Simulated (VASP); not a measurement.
**AlSi40H16Cl3: single point with PBE**

The system is AlSi40H16Cl3, a slab with vacuum.

```
H Si Al Cl
1.0
     7.67918    0.00000    0.00000
     0.00000   15.35836    0.00000
     0.00000    0.00000   19.25550
H Si Al Cl
16 40 1 3
Direct
  0.40939 0.00000 0.05193
  0.09061 0.00000 0.05193
  0.90939 0.00000 0.05193
  0.59061 0.00000 0.05193
  0.40939 0.25000 0.05193
  0.09061 0.25000 0.05193
  0.90939 0.25000 0.05193
  0.59061 0.25000 0.05193
  0.40939 0.50000 0.05193
  0.09061 0.50000 0.05193
  0.90939 0.50000 0.05193
  0.59061 0.50000 0.05193
  0.40939 0.75000 0.05193
  0.09061 0.75000 0.05193
  0.90939 0.75000 0.05193
  0.59061 0.75000 0.05193
  0.25000 0.00000 0.09688
  0.75000 0.00000 0.09688
  0.25000 0.25000 0.09688
  0.75000 0.25000 0.09688
  0.25000 0.50000 0.09688
  0.75000 0.50000 0.09688
  0.25000 0.75000 0.09688
  0.75000 0.75000 0.09688
  0.23349 0.12536 0.14310
  0.83786 0.11783 0.14045
  0.24475 0.37848 0.15120
  0.75671 0.37906 0.15636
  0.24986 0.62408 0.16819
  0.74970 0.62461 0.16953
  0.26496 0.87666 0.14426
  0.75196 0.87371 0.15081
  0.03614 0.10003 0.22889
  0.52263 0.12966 0.16202
  0.00731 0.39567 0.22318
  0.49688 0.41375 0.21047
  0.00135 0.63183 0.23037
  0.49807 0.63599 0.22871
  0.00785 0.83005 0.20650
  0.49975 0.84854 0.21591
  0.13242 0.96733 0.23168
  0.49259 0.00073 0.22871
  0.99594 0.29191 0.32520
  0.49204 0.27128 0.23301
  0.99801 0.50745 0.30021
  0.50064 0.51488 0.30559
  0.00078 0.74519 0.31303
  0.49999 0.75085 0.31266
  0.28521 0.00751 0.34478
  0.76496 0.05253 0.25541
  0.23846 0.20716 0.26624
  0.78275 0.21392 0.24547
  0.24354 0.52868 0.36579
  0.75521 0.52866 0.36556
  0.25185 0.65998 0.30470
  0.74776 0.66038 0.30354
  0.53322 0.14416 0.31925
  0.05785 0.07037 0.38959
  0.63918 0.31265 0.39193
  0.56072 0.90356 0.39467
```

```json
{
  "Program": "VASP 6.6.1",
  "Task": "single point",
  "Functional": "PBE",
  "Potentials or basis": "VASP PAW PBE potentials, release 64 (H, Si, Al, Cl)",
  "Cutoff": "520 eV",
  "k mesh": "1 × 1 × 1",
  "Occupations": "fermi-dirac, width 0.02 eV",
  "Spin": "no spin polarisation"
}
```

| Item | Value |
| --- | --- |
| Largest force | 3.052 eV/Å |

Forces on the atoms (eV/Å):
```
H   -0.363  0.122 -0.174
H    0.321 -0.362 -0.329
H   -0.347 -0.359 -0.551
H    0.530  0.248 -0.187
H   -0.762  0.116 -0.221
H    0.318  0.332 -0.354
H   -0.322  0.359 -0.320
H    0.619 -0.331 -0.018
H   -0.825  0.218  0.050
H    0.704  0.344 -0.102
H   -0.685  0.300 -0.028
H    0.832  0.149  0.102
H   -0.517 -0.284 -0.239
H    0.721 -0.178 -0.021
H   -0.746 -0.235 -0.017
H    0.576 -0.385 -0.129
Si  -0.291  0.470 -2.982
Si  -0.827 -1.620 -2.123
Si   0.069  1.479 -2.167
Si   0.145  0.215 -0.671
Si  -0.260  1.798 -1.782
Si   0.188  1.354 -1.299
Si  -0.123 -1.808 -1.584
Si  -0.138 -1.431 -1.703
Si   0.033  0.443  2.007
Si   0.966  2.537  1.363
Si  -0.299 -0.627  1.865
Si   0.167 -0.681  1.386
Si   0.027  0.197 -0.554
Si  -0.038  0.229 -0.658
Si   0.243 -1.867  2.403
Si   0.301 -0.030  2.295
Si   0.324  1.809  0.829
Si   0.190 -0.190  1.276
Si  -0.210 -1.089  0.436
Si   0.044  0.775  0.877
Si  -0.114  0.109 -0.372
Si   0.065 -0.426 -0.347
Si  -0.645  0.984  1.038
Si   0.337  0.535  0.790
Si   0.506 -2.221  1.207
Si  -0.629 -0.288 -0.269
Si  -0.011 -0.932 -1.466
Si   0.838 -1.400 -0.162
Si   0.094 -0.119 -0.233
Si  -0.067 -0.749 -0.826
Si   0.089  0.460 -0.373
Si   0.053  0.447  0.076
Si   0.642  0.097 -0.214
Si  -0.663  0.125  0.667
Si  -0.500 -0.007  0.134
Si   0.363  0.401  0.991
Si   0.272  0.387  0.065
Si  -0.268  0.244  0.223
Si   0.226  0.577  0.874
Si  -0.138  0.581  0.710
Al  -0.564 -0.269  0.633
Cl   0.018 -0.135  0.721
Cl   0.107 -0.545 -0.350
Cl  -0.575  0.129 -0.192
```

Levels at points of the mesh, in eV from the Fermi level:
| k point | band 96 | band 97 | band 98 | band 99 | band 100 | band 101 | band 102 | band 103 | band 104 | band 105 |
| --- | --- | --- | --- | --- | --- | --- | --- | --- | --- | --- |
| (0.00, 0.00, 0.00) | -0.52 | -0.47 | -0.37 | -0.17 | -0.05 | 0.05 | 0.25 | 0.45 | 0.67 | 0.82 |

Wall time 19 min on 1 thread of AMD EPYC 7R13 Processor (Zen 3), on a shared host, peak memory 1.8 GiB.

Caveat: the k points lie up to 0.82 Å⁻¹ apart, too coarse for converged energies, forces and pressures; there is no dipole correction, which matters where the two faces differ.
